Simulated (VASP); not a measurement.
A run of VASP 6.6.1:

Contents of INCAR:

```
SYSTEM = NiO
ALGO = Normal
EDIFF = 1E-6
ENCUT = 600
GGA = PE
GGA_COMPAT = .FALSE.
ISIF = 2
ISMEAR = -1
ISPIN = 2
LASPH = .TRUE.
LCHARG = .FALSE.
LDAU = .TRUE.
LDAUJ = 0 0
LDAUL = 2 -1
LDAUPRINT = 1
LDAUTYPE = 2
LDAUU = 6.2 0
LMAXMIX = 4
LORBIT = 11
LREAL = .FALSE.
LWAVE = .FALSE.
MAGMOM = 2 0
NBANDS = 19
NELM = 200
PREC = Accurate
SIGMA = 0.03
```

Contents of KPOINTS:

```
k-points
0
G
  8 8 8
  0 0 0
```

POSCAR

```
NiO
1.0
    0.0000000000      2.0950300000      2.0950300000
    2.0950300000      0.0000000000      2.0950300000
    2.0950300000      2.0950300000      0.0000000000
Ni O
1 1
Direct
    0.0000000000      0.0000000000      0.0000000000
    0.5000000000      0.5000000000      0.5000000000
```

Potentials or basis: VASP PAW PBE potentials, release 64 (Ni, O).

The run is started by

```sh
$ cat potpaw_PBE.64/Ni/POTCAR potpaw_PBE.64/O/POTCAR > POTCAR
$ mpirun -np 1 vasp_std > vasp.out
```

Hardware: 1 thread of Intel Xeon 8481C, with other jobs on the host.

Question: How long does it take, and how much memory?

Answer: It took 24 s on 1 thread of Intel Xeon 8481C, on a shared host, peak memory 0.16 GiB. Counts: scf iterations 15, k points 29.
